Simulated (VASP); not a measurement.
# Al6Co5Ru (P4/mmm) in VASP: single point with PBE

Aim: the single point of Al6Co5Ru with PBE.

Program: VASP 6.6.1. These are calculated values, not measurements. Logs are shortened: lines on timing, memory, paths and dates and some standing lists are left out, and cuts for length are marked.

## Step 1: The cell of the first run

It takes space group P4/mmm (No. 123, tetragonal). Conventional cell: a = 4.077 Å, b = 4.077 Å, c = 8.639 Å, α = 90.00°, β = 90.00°, γ = 90.00°. Within 3.3 Å of Al (site symmetry mmm) lie 8 Co at 2.48 Å and 6 Al at 2.85 to 2.88 Å. Within 3.3 Å of Al (site symmetry 2mm) lie 6 Co at 2.49 to 2.51 Å and 2 Ru at 2.51 Å and 6 Al at 2.85 to 2.94 Å. Within 3.3 Å of Co (site symmetry 4mm) lie 8 Al at 2.48 to 2.50 Å and 5 Co at 2.81 to 2.88 Å and 1 Ru at 2.92 Å. Co (site symmetry 4mm) has 8 Al at 2.48 to 2.49 Å and 6 Co at 2.83 to 2.91 Å within 3.3 Å. Within 3.3 Å of Co (site symmetry 4/mmm) lie 8 Al at 2.51 Å and 4 Ru at 2.88 Å and 2 Co at 2.91 Å. Within 3.3 Å of Ru (site symmetry 4/mmm) lie 8 Al at 2.51 Å and 6 Co at 2.88 to 2.92 Å.

## Step 2: Single point, PBE

Contents of POSCAR:

```
Al6Co5Ru
1.0
    4.0770455279      0.0000000000      0.0000000000
    0.0000000000      4.0770455279      0.0000000000
    0.0000000000      0.0000000000      8.6387101895
Al Co Ru
6 5 1
Direct
    0.5000000000      0.0000000000      0.0000000000
    0.5000000000      0.0000000000      0.3299236100
    0.5000000000      0.0000000000      0.6700763900
    0.0000000000      0.5000000000      0.0000000000
    0.0000000000      0.5000000000      0.3299236100
    0.0000000000      0.5000000000      0.6700763900
    0.5000000000      0.5000000000      0.1625031781
    0.5000000000      0.5000000000      0.8374968219
    0.0000000000      0.0000000000      0.1635966848
    0.0000000000      0.0000000000      0.5000000000
    0.0000000000      0.0000000000      0.8364033152
    0.5000000000      0.5000000000      0.5000000000
```

Contents of INCAR.step1:

```
SYSTEM = Al6Co5Ru
PREC = Accurate
ENCUT = 520
EDIFF = 1E-7
ISMEAR = 0
SIGMA = 0.1
LREAL = .False.
LASPH = .True.
NELM = 100
ALGO = Fast
ISIF = 2
LWAVE = .False.
LCHARG = .True.
LMAXMIX = 4
GGA = PE
NBANDS = 50
```

Contents of KPOINTS.step1:

```
Automatic mesh
0
Gamma
  10 10 6
  0 0 0
```

Contents of INCAR.step2:

```
SYSTEM = Al6Co5Ru
PREC = Accurate
ENCUT = 520
EDIFF = 1E-7
ISMEAR = -5
SIGMA = 0.1
LREAL = .False.
LASPH = .True.
NELM = 100
ALGO = Fast
ISIF = 2
LWAVE = .False.
LCHARG = .False.
LMAXMIX = 4
GGA = PE
LORBIT = 11
NEDOS = 1001
ICHARG = 11
```

Contents of KPOINTS.step2:

```
Automatic mesh
0
Gamma
  15 15 9
  0 0 0
```

Potentials or basis: VASP PAW PBE potentials, release 64 (Al, Co, Ru_pv).

The run is started by

```
$ cat potpaw_PBE.64/Al/POTCAR potpaw_PBE.64/Co/POTCAR potpaw_PBE.64/Ru_pv/POTCAR > POTCAR
$ cp INCAR.step1 INCAR
$ cp KPOINTS.step1 KPOINTS
$ mpirun -np 1 vasp_std > vasp.out
$ cp INCAR.step2 INCAR
$ cp KPOINTS.step2 KPOINTS
$ mpirun -np 1 vasp_std > vasp.out
```

OUTCAR:

```text
SYSTEM = Al6Co5Ru
   PREC = Accurate
   ENCUT = 520
   EDIFF = 1E-7
   ISMEAR = -5
   LREAL = .False.
   LASPH = .True.
   NELM = 100
   ISIF = 2
   GGA = PE
   LORBIT = 11
   ICHARG = 11

 ion  position               nearest neighbor table
   1  0.500  0.000  0.000-   7 2.48   8 2.48   7 2.48   8 2.48   9 2.48  11 2.48   9 2.48  11 2.48
                             2 2.85   3 2.85   4 2.88   4 2.88   4 2.88   4 2.88
   2  0.500  0.000  0.330-   9 2.49   9 2.49   7 2.50   7 2.50  10 2.51  12 2.51  12 2.51  10 2.51
                             1 2.85   5 2.88   5 2.88   5 2.88   5 2.88   3 2.94
   3  0.500  0.000  0.670-  11 2.49  11 2.49   8 2.50   8 2.50  10 2.51  12 2.51  10 2.51  12 2.51
                             1 2.85   6 2.88   6 2.88   6 2.88   6 2.88   2 2.94
   4  0.000  0.500  0.000-   7 2.48   8 2.48   7 2.48   8 2.48   9 2.48  11 2.48   9 2.48  11 2.48
                             5 2.85   6 2.85   1 2.88   1 2.88   1 2.88   1 2.88
   5  0.000  0.500  0.330-   9 2.49   9 2.49   7 2.50   7 2.50  10 2.51  10 2.51  12 2.51  12 2.51
                             4 2.85   2 2.88   2 2.88   2 2.88   2 2.88   6 2.94
   6  0.000  0.500  0.670-  11 2.49  11 2.49   8 2.50   8 2.50  10 2.51  10 2.51  12 2.51  12 2.51
                             4 2.85   3 2.88   3 2.88   3 2.88   3 2.88   5 2.94
   7  0.500  0.500  0.163-   1 2.48   4 2.48   1 2.48   4 2.48   2 2.50   2 2.50   5 2.50   5 2.50
                             8 2.81   9 2.88   9 2.88   9 2.88   9 2.88  12 2.92
   8  0.500  0.500  0.837-   1 2.48   4 2.48   1 2.48   4 2.48   3 2.50   3 2.50   6 2.50   6 2.50
                             7 2.81  11 2.88  11 2.88  11 2.88  11 2.88  12 2.92
   9  0.000  0.000  0.164-   1 2.48   4 2.48   4 2.48   1 2.48   2 2.49   5 2.49   5 2.49   2 2.49
                            11 2.83   7 2.88   7 2.88   7 2.88   7 2.88  10 2.91
  10  0.000  0.000  0.500-   2 2.51   3 2.51   5 2.51   6 2.51   5 2.51   6 2.51   2 2.51   3 2.51
                            12 2.88  12 2.88  12 2.88  12 2.88   9 2.91  11 2.91
  11  0.000  0.000  0.836-   1 2.48   4 2.48   4 2.48   1 2.48   3 2.49   6 2.49   6 2.49   3 2.49
                             9 2.83   8 2.88   8 2.88   8 2.88   8 2.88  10 2.91
  12  0.500  0.500  0.500-   2 2.51   3 2.51   5 2.51   6 2.51   2 2.51   3 2.51   5 2.51   6 2.51
                            10 2.88  10 2.88  10 2.88  10 2.88   7 2.92   8 2.92

  LATTYP: Found a simple tetragonal cell.
 ALAT       =     4.0770455279
 C/A-ratio  =     2.1188652740

  Lattice vectors:

 A1 = (   4.0770455279,   0.0000000000,   0.0000000000)
 A2 = (   0.0000000000,   4.0770455279,   0.0000000000)
 A3 = (   0.0000000000,   0.0000000000,   8.6387101895)

Analysis of symmetry for initial positions (statically):
=====================================================================
 Subroutine PRICEL returns:
 Original cell was already a primitive cell.

 Routine SETGRP: Setting up the symmetry group for a
 simple tetragonal supercell.

 Subroutine GETGRP returns: Found 16 space group operations
 (whereof 16 operations were pure point group operations)
 out of a pool of 16 trial point group operations.

The static configuration has the point symmetry D_4h.

Analysis of symmetry for dynamics (positions and initial velocities):
=====================================================================
 Subroutine PRICEL returns:
 Original cell was already a primitive cell.

 Routine SETGRP: Setting up the symmetry group for a
 simple tetragonal supercell.

 Subroutine GETGRP returns: Found 16 space group operations
 (whereof 16 operations were pure point group operations)
 out of a pool of 16 trial point group operations.

The dynamic configuration has the point symmetry D_4h.

 Subroutine INISYM returns: Found 16 space group operations
 (whereof 16 operations are pure point group operations),
 and found     1 'primitive' translations

----------------------------------------------------------------------------------------

                                     Primitive cell

  volume of cell :     143.5952

  direct lattice vectors                    reciprocal lattice vectors
     4.077045528  0.000000000  0.000000000     0.245275652  0.000000000  0.000000000
     0.000000000  4.077045528  0.000000000     0.000000000  0.245275652  0.000000000
     0.000000000  0.000000000  8.638710189     0.000000000  0.000000000  0.115758022

  length of vectors
     4.077045528  4.077045528  8.638710189     0.245275652  0.245275652  0.115758022

  position of ions in fractional coordinates (direct lattice)
     0.500000000  0.000000000  0.000000000
     0.500000000  0.000000000  0.329923610
     0.500000000  0.000000000  0.670076390
     0.000000000  0.500000000  0.000000000
     0.000000000  0.500000000  0.329923610
     0.000000000  0.500000000  0.670076390
     0.500000000  0.500000000  0.162503178
     0.500000000  0.500000000  0.837496822
     0.000000000  0.000000000  0.163596685
     0.000000000  0.000000000  0.500000000
     0.000000000  0.000000000  0.836403315
     0.500000000  0.500000000  0.500000000

  ion indices of the primitive-cell ions
   primitive index   ion index
                 1           1
                 2           2
                 3           3
                 4           4
                 5           5
                 6           6
                 7           7
                 8           8
                 9           9
                10          10
                11          11
                12          12

----------------------------------------------------------------------------------------

 KPOINTS: Automatic mesh

Automatic generation of k-mesh.
 Grid dimensions read from file:
 generate k-points for:   15   15    9

 Generating k-lattice:

  Cartesian coordinates                     Fractional coordinates (reciprocal lattice)
     0.016351710  0.000000000  0.000000000     0.066666667  0.000000000  0.000000000
     0.000000000  0.016351710  0.000000000     0.000000000  0.066666667  0.000000000
     0.000000000  0.000000000  0.012862002     0.000000000  0.000000000  0.111111111

  Length of vectors
     0.016351710  0.016351710  0.012862002

  Shift w.r.t. Gamma in fractional coordinates (k-lattice)
     0.000000000  0.000000000  0.000000000

 TETIRR: Found   3013 inequivalent tetrahedra from    12150

 Subroutine IBZKPT returns following result:
 ===========================================

 Found    180 irreducible k-points:

 Following reciprocal coordinates:
            Coordinates               Weight
  0.000000  0.000000  0.000000      1.000000
  0.066667  0.000000  0.000000      4.000000
  0.133333  0.000000  0.000000      4.000000
  0.200000  0.000000  0.000000      4.000000
  0.266667  0.000000  0.000000      4.000000
  0.333333  0.000000  0.000000      4.000000
[... 16 lines left out ...]
  0.266667  0.200000  0.000000      8.000000
  0.333333  0.200000  0.000000      8.000000
 [... further k-points ...]
   k-points           NKPTS =    180   k-points in BZ     NKDIM =    180   number of bands    NBANDS=     46
   number of dos      NEDOS =   1001   number of ions     NIONS =     12
   total plane-waves  NPLWV =  57600
   dimension x,y,z NGX =    30 NGY =   30 NGZ =   64
   dimension x,y,z NGXF=    60 NGYF=   60 NGZF=  128
   ions per type =               6   5   1
   NGX,Y,Z   is equivalent  to a cutoff of  12.23, 12.23, 12.32 a.u.
   NGXF,Y,Z  is equivalent  to a cutoff of  24.47, 24.47, 24.63 a.u.
 SYSTEM =  Al6Co5Ru
   PREC   = accura    normal or accurate (medium, high low for compatibility)
   ISTART =      0    job   : 0-new  1-cont  2-samecut
   ICHARG =     11    charge: 1-file 2-atom 10-const
   ISPIN  =      1    spin polarized calculation?
   LNONCOLLINEAR =      F non collinear calculations
   LSORBIT =      F    spin-orbit coupling
   LASPH  =      T    aspherical Exc in radial PAW
   ENCUT  =  520.0 eV  38.22 Ry    6.18 a.u.   7.58  7.58 16.06*2*pi/ulx,y,z
   NELM   =    100;   NELMIN=  2; NELMDL=  0     # of ELM steps
   EDIFF  = 0.1E-06   stopping-criterion for ELM
   LREAL  =      F    real-space projection
   EDIFFG = 0.1E-05   stopping-criterion for IOM
   NSW    =      0    number of steps for IOM
   IBRION =     -1    ionic relax: 0-MD 1-quasi-New 2-CG
   NFREE  =      0    steps in history (QN), initial steepest desc. (CG)
   ISIF   =      2    stress and relaxation
   ISYM   =      2    0-nonsym 1-usesym 2-fastsym
   POTIM  = 0.5000    time-step for ionic-motion
   TEBEG  =    0.0;   TEEND  =   0.0 temperature during run
   PSTRESS=    0.0 pullay stress
   NELECT =      77.0000    total number of electrons
   NUPDOWN=      -1.0000    fix difference up-down
   EMIN   =  10.00;   EMAX   =-10.00  energy-range for DOS
   EFERMI =   0.00;   METHOD = LEGACY
   ISMEAR =    -5;   SIGMA  =   0.10  broadening in eV -4-tet -1-fermi 0-gaus
   EFERMI_NEDOS =   21; number of points for ismear=-14 and -15
   IALGO  =     68    algorithm
   IMIX   =      4    mixing-type and parameters
     AMIX     =   0.40;   BMIX     =  1.00
     AMIX_MAG =   1.60;   BMIX_MAG =  1.00
  volume/ion in A,a.u.               =      11.97        80.75
  Fermi-wavevector in a.u.,A,eV,Ry     =   1.330021  2.513375 24.068094  1.768955
  Thomas-Fermi vector in A             =   2.459139
   LORBIT       =     11    0 simple, 1 ext, 2 COOP (PROOUT), +10 PAW based schemes
   GGA     = PE    functional components
   LHFCALC =     F    Hartree Fock is set to
   AEXX    =    0.0000 exact exchange contribution
   IVDW    =     0    specifies the selected vdW correction
   LEPSILON=     F    determine dielectric tensor
   LRPA    =     F    only Hartree local field effects (RPA)
 non-spin polarized calculation
 RMM-DIIS sequential band-by-band and
 Fermi weights with tetrahedron method with Bloechl corrections
  energy-cutoff  :      520.00
  volume of cell :      143.60
 maximum number of plane-waves:      3893

 number of electron      77.0000023 magnetization

 Free energy of the ion-electron system (eV)
  ---------------------------------------------------
  ext. energy  EPLUGINS =         0.00000000
  ---------------------------------------------------
  free energy    TOTEN  =       -74.29620729 eV

  energy without entropy =      -74.29620729  energy(sigma->0) =      -74.29620729

 E-fermi :  10.4064     XC(G=0): -12.2810

 val. band max:       10.4219385513   @ k =   0.3333   0.2667   0.4444
 cond. band min:      10.3765059241   @ k =   0.2667   0.0667   0.2222
 fundamental gap:     -0.0454326272
 Fermi energy:        10.4064238329

 k-point     1 :       0.0000    0.0000    0.0000
  band No.  band energies     occupation
      1     -31.6734      2.00000
      2     -31.6278      2.00000
      3     -31.6278      2.00000
      4      -0.2782      2.00000
      5       1.7244      2.00000
      6       1.8144      2.00000
[... 1165 lines left out ...]
     45      12.3913      0.00000
     46      14.2751      0.00000

 [... further k-points ...]

------------------------ aborting loop because EDIFF is reached ----------------------------------------

  FORCE on cell =-STRESS in cart. coord.  units (eV):
  Direction    XX          YY          ZZ          XY          YZ          ZX
  --------------------------------------------------------------------------------------
  -------------------------------------------------------------------------------------
  Total       -1.6281508     -1.6281508     -1.5589191      0.0000000      0.0000000      0.0000000
  in kB      -18.1662454    -18.1662454    -17.3937864      0.0000000      0.0000000      0.0000000
  external PRESSURE =     -17.9087591 kB  Pullay stress =       0.0000000 kB

 VOLUME and BASIS-vectors are now :
 -----------------------------------------------------------------------------
  energy-cutoff  :      520.00
  volume of cell :      143.60
      direct lattice vectors                 reciprocal lattice vectors
     4.077045528  0.000000000  0.000000000     0.245275652  0.000000000  0.000000000
     0.000000000  4.077045528  0.000000000     0.000000000  0.245275652  0.000000000
     0.000000000  0.000000000  8.638710189     0.000000000  0.000000000  0.115758022

 POSITION                                       TOTAL-FORCE (eV/Angst)
 -----------------------------------------------------------------------------------
      2.03852      0.00000      0.00000         0.000000     -0.000000      0.000000
      2.03852      0.00000      2.85011         0.000000     -0.000000      0.018501
      2.03852      0.00000      5.78860         0.000000     -0.000000     -0.018501
      0.00000      2.03852      0.00000         0.000000     -0.000000      0.000000
      0.00000      2.03852      2.85011         0.000000     -0.000000      0.018501
      0.00000      2.03852      5.78860         0.000000     -0.000000     -0.018501
      2.03852      2.03852      1.40382         0.000000      0.000000     -0.003550
      2.03852      2.03852      7.23489        -0.000000      0.000000      0.003550
      0.00000      0.00000      1.41326        -0.000000     -0.000000     -0.012343
      0.00000      0.00000      4.31936         0.000000     -0.000000      0.000000
      0.00000      0.00000      7.22545         0.000000     -0.000000      0.012343
      2.03852      2.03852      4.31936         0.000000     -0.000000      0.000000
 -----------------------------------------------------------------------------------
    total drift:                                0.000000      0.000000      0.000000

  FREE ENERGIE OF THE ION-ELECTRON SYSTEM (eV)
  ---------------------------------------------------
  free  energy   TOTEN  =       -74.2962072942 eV

  energy  without entropy=      -74.2962072942  energy(sigma->0) =      -74.29620729

 total charge

# of ion       s       p       d       tot
------------------------------------------
    1        0.394   0.422   0.000   0.815
    2        0.394   0.424   0.000   0.818
    3        0.394   0.424   0.000   0.818
    4        0.394   0.422   0.000   0.815
    5        0.394   0.424   0.000   0.818
    6        0.394   0.424   0.000   0.818
    7        0.424   0.493   7.489   8.405
    8        0.424   0.493   7.489   8.405
    9        0.430   0.482   7.488   8.400
   10        0.413   0.486   7.487   8.386
   11        0.430   0.482   7.488   8.400
   12        0.358   6.272   6.319  12.949
--------------------------------------------------
tot          4.841  11.248  43.760  59.849
```

Wall time 59 min (1 thread of AMD EPYC 7R13, shared host); peak memory 0.92 GiB.

Results:

- Valence electrons inside the program's atomic spheres: Al 0.81, 0.82 (each value once); Co 8.40, 8.39 (each value once); Ru 12.95

Levels at points of the mesh, in eV from the Fermi level:
```tsv
k point	band 36	band 37	band 38	band 39	band 40	band 41	band 42	band 43
(0.00, 0.00, 0.00)	-0.13	-0.11	0.70	0.82	1.22	1.38	1.38	1.57
```

Caveat: the run has no spin polarisation; tetrahedron occupations give inexact forces and stress in metals. Spin polarisation is off, so any magnetic state and its effect on volume and gap are missing.
